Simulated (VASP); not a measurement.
# Y in VASP: single point with PBEsol

Aim: the single point of Y with PBEsol.

Program: VASP 6.6.1. These are calculated values, not measurements. Logs are shortened: lines on timing, memory, paths and dates and some standing lists are left out, and cuts for length are marked.

**1. The cell of the first run**

The cell holds a sublattice, 1 atom: a = 4.377 Å, b = 4.377 Å, c = 4.377 Å, α = 60.00°, β = 60.00°, γ = 60.00°.

**2. Single point, PBEsol**

Input file INCAR:

```
ALGO = Normal ; EDIFF = 1E-6
ENCUT = 400 ; GGA = PS
GGA_COMPAT = False ; ISIF = 2
ISMEAR = 0 ; LASPH = True
LCHARG = True ; LELF = True
LREAL = False ; LVHAR = True
LWAVE = False ; NBANDS = 12
NELM = 120 ; PREC = Accurate
SIGMA = 0.1
```

Input file KPOINTS:

```
k-points
0
Gamma
  10 10 10
```

Input file POSCAR:

```
Y
1.0
    0.0000000000      3.0950000000      3.0950000000
    3.0950000000      0.0000000000      3.0950000000
    3.0950000000      3.0950000000      0.0000000000
Y
1
Direct
    0.5000000000      0.5000000000      0.5000000000
```

Potentials or basis: VASP PAW PBE potentials, release 64 (Y_sv).

On the command line:

```bash
$ cat potpaw_PBE.64/Y_sv/POTCAR > POTCAR
$ mpirun -np 1 vasp_std > vasp.out
```

OUTCAR:

```text
EDIFF = 1E-6
   ENCUT = 400
   GGA = PS
   ISIF = 2
   ISMEAR = 0
   LASPH = True
   LREAL = False
   NELM = 120
   PREC = Accurate

 ion  position               nearest neighbor table
   1  0.500  0.500  0.500-

  LATTYP: Found a face centered cubic cell.
 ALAT       =     6.1900000000

  Lattice vectors:

 A1 = (   0.0000000000,   3.0950000000,   3.0950000000)
 A2 = (   3.0950000000,   0.0000000000,   3.0950000000)
 A3 = (   3.0950000000,   3.0950000000,   0.0000000000)

Analysis of symmetry for initial positions (statically):
=====================================================================
 Subroutine PRICEL returns:
 Original cell was already a primitive cell.

 Routine SETGRP: Setting up the symmetry group for a
 face centered cubic supercell.

 Subroutine GETGRP returns: Found 48 space group operations
 (whereof 48 operations were pure point group operations)
 out of a pool of 48 trial point group operations.

The static configuration has the point symmetry O_h .

Analysis of symmetry for dynamics (positions and initial velocities):
=====================================================================
 Subroutine PRICEL returns:
 Original cell was already a primitive cell.

 Routine SETGRP: Setting up the symmetry group for a
 face centered cubic supercell.

 Subroutine GETGRP returns: Found 48 space group operations
 (whereof 48 operations were pure point group operations)
 out of a pool of 48 trial point group operations.

The dynamic configuration has the point symmetry O_h .

 Subroutine INISYM returns: Found 48 space group operations
 (whereof 48 operations are pure point group operations),
 and found     1 'primitive' translations

----------------------------------------------------------------------------------------

                                     Primitive cell

  volume of cell :      59.2942

  direct lattice vectors                    reciprocal lattice vectors
     0.000000000  3.095000000  3.095000000    -0.161550889  0.161550889  0.161550889
     3.095000000  0.000000000  3.095000000     0.161550889 -0.161550889  0.161550889
     3.095000000  3.095000000  0.000000000     0.161550889  0.161550889 -0.161550889

  length of vectors
     4.376990976  4.376990976  4.376990976     0.279814347  0.279814347  0.279814347

  position of ions in fractional coordinates (direct lattice)
     0.500000000  0.500000000  0.500000000

  ion indices of the primitive-cell ions
[... 81 lines left out ...]
   ISYM   =      2    0-nonsym 1-usesym 2-fastsym
   POTIM  = 0.5000    time-step for ionic-motion
   TEBEG  =    0.0;   TEEND  =   0.0 temperature during run
   PSTRESS=    0.0 pullay stress
   NELECT =      11.0000    total number of electrons
   NUPDOWN=      -1.0000    fix difference up-down
   EMIN   =  10.00;   EMAX   =-10.00  energy-range for DOS
   EFERMI =   0.00;   METHOD = LEGACY
   ISMEAR =     0;   SIGMA  =   0.10  broadening in eV -4-tet -1-fermi 0-gaus
   EFERMI_NEDOS =   21; number of points for ismear=-14 and -15
   IALGO  =     38    algorithm
   IMIX   =      4    mixing-type and parameters
     AMIX     =   0.40;   BMIX     =  1.00
     AMIX_MAG =   1.60;   BMIX_MAG =  1.00
  volume/ion in A,a.u.               =      59.29       400.14
  Fermi-wavevector in a.u.,A,eV,Ry     =   0.933688  1.764414 11.861194  0.871773
  Thomas-Fermi vector in A             =   2.060415
   LORBIT       =      0    0 simple, 1 ext, 2 COOP (PROOUT), +10 PAW based schemes
   GGA     = PS    functional components
   LHFCALC =     F    Hartree Fock is set to
   AEXX    =    0.0000 exact exchange contribution
   IVDW    =     0    specifies the selected vdW correction
   LEPSILON=     F    determine dielectric tensor
   LRPA    =     F    only Hartree local field effects (RPA)
 non-spin polarized calculation
 Gauss-broadening in eV      SIGMA  =   0.10
  energy-cutoff  :      400.00
  volume of cell :       59.29
 maximum number of plane-waves:      1091
 NGX is ok and might be reduce to    30

 number of electron      11.0000000 magnetization

 Free energy of the ion-electron system (eV)
  ---------------------------------------------------
  ext. energy  EPLUGINS =         0.00000000
  ---------------------------------------------------
  free energy    TOTEN  =        -5.50620589 eV

  energy without entropy =       -5.48924397  energy(sigma->0) =       -5.49772493

 E-fermi :   0.6071     XC(G=0):  -7.4895

 val. band max:        0.6039156764   @ k =   0.5000   0.3000   0.1000
 cond. band min:       0.6166170960   @ k =   0.5000   0.2000   0.1000
 fundamental gap:      0.0127014196
 Fermi energy:         0.6071389997

 k-point     1 :       0.0000    0.0000    0.0000
  band No.  band energies     occupation
      1     -43.6802      2.00000
      2     -23.5328      2.00000
      3     -23.5328      2.00000
      4     -23.5328      2.00000
      5      -3.0093      2.00000
      6       1.6206      0.00000
      7       1.6206      0.00000
      8       1.6206      0.00000
      9       2.5040      0.00000
     10       2.5040      0.00000
     11       7.9585      0.00000
     12       9.4109      0.00000
[... 331 lines left out ...]
 k-point    24 :       0.4000    0.3000    0.0000
  band No.  band energies     occupation
      1     -43.6765      2.00000
      2     -23.5775      2.00000
      3     -23.5519      2.00000
      4     -23.5501      2.00000
      5      -0.9376      2.00000
      6       0.5816      1.28161
      7       1.2360      0.00000
      8       2.4914      0.00000
      9       2.7799      0.00000
     10       3.0764      0.00000
     11       5.3487      0.00000
     12       6.5096      0.00000

 [... further k-points ...]

------------------------ aborting loop because EDIFF is reached ----------------------------------------

  FORCE on cell =-STRESS in cart. coord.  units (eV):
  Direction    XX          YY          ZZ          XY          YZ          ZX
  --------------------------------------------------------------------------------------
  -------------------------------------------------------------------------------------
  Total       -3.3282984     -3.3282984     -3.3282984     -0.0000000     -0.0000000      0.0000000
  in kB      -89.9333729    -89.9333729    -89.9333729     -0.0000000     -0.0000000      0.0000000
  external PRESSURE =     -89.9333729 kB  Pullay stress =       0.0000000 kB

 VOLUME and BASIS-vectors are now :
 -----------------------------------------------------------------------------
  energy-cutoff  :      400.00
  volume of cell :       59.29
      direct lattice vectors                 reciprocal lattice vectors
     0.000000000  3.095000000  3.095000000    -0.161550889  0.161550889  0.161550889
     3.095000000  0.000000000  3.095000000     0.161550889 -0.161550889  0.161550889
     3.095000000  3.095000000  0.000000000     0.161550889  0.161550889 -0.161550889

 POSITION                                       TOTAL-FORCE (eV/Angst)
 -----------------------------------------------------------------------------------
      3.09500      3.09500      3.09500         0.000000     -0.000000     -0.000000
 -----------------------------------------------------------------------------------
    total drift:                                0.000000     -0.000000      0.000000

  FREE ENERGIE OF THE ION-ELECTRON SYSTEM (eV)
  ---------------------------------------------------
  free  energy   TOTEN  =        -5.5062058900 eV

  energy  without entropy=       -5.4892439698  energy(sigma->0) =       -5.49772493
```

stdout:

```text
POSCAR found type information on POSCAR Y
 POSCAR found :  1 types and       1 ions
 scaLAPACK will be used
 -----------------------------------------------------------------------------
|                                                                             |
|                                                                             |
|     You enforced a specific xc type in the INCAR file but a different       |
|     I HOPE YOU KNOW WHAT YOU ARE DOING!                                     |
|                                                                             |
 -----------------------------------------------------------------------------

 LDA part: xc-table for (Slater+PW92), standard interpolation
 POSCAR, INCAR and KPOINTS ok, starting setup
 FFT: planning ... GRIDC
 FFT: planning ... GRID_SOFT
 FFT: planning ... GRID
 WAVECAR not read
 entering main loop
```

It took 64 s on 1 thread of Intel Xeon (Emerald Rapids), shared host; peak memory 0.18 GiB.

Results:

- Free energy: -5.5062 eV
- Pressure: -9.0 GPa
- Band gap on the k mesh: zero (an odd number of electrons rules out a gap without spin polarisation)

Caveat: the PAW data sets were made with another functional, which shifts forces and pressure a little.
